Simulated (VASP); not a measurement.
Runs of VASP 6.6.1 on BaTiO3. The structure is that of space group Pm-3m (No. 221), or close to it. The cells are those of the table. 

```csv
cell,gap on the mesh (eV),pressure (GPa)
"a = 4.019 Å, 5 atoms",1.72,1.6
"a = 4.149 Å, 5 atoms",1.53,-11.4
"a = 4.059 Å, 5 atoms",1.67,-3.1
"a = 3.895 Å, 5 atoms",1.91,(a)
"a = 3.852 Å, 5 atoms",(b),30.3
```

Alike in all rows: task single point; level PBE; potentials or basis VASP PAW PBE potentials, release 64 (Ba_sv, Ti_sv, O_h); no spin polarisation; k mesh 8 × 8 × 8; cutoff (eV) 1340; smearing gaussian 0.02 eV.

Question: Fill in the values left out.

Answer: (a) 21.2; (b) 1.97.

Caveats: spin-orbit coupling is left out, which moves the levels of the heavy elements; the cell stands under tension (at least some runs); the cell stands under pressure (at least some runs).

A k mesh can miss the band edges, and the runs leave out spin-orbit coupling on Ba.

Timing: 5 timed runs behind this (PBE single point; inputs of 5 atoms) needed 1.9 to 3.9 min of wall time each (median 3.1 min), on one MPI rank of various Intel Xeon processors. Launch command: `mpirun -np 1 vasp_std > vasp.out`. The hosts were shared with other jobs.
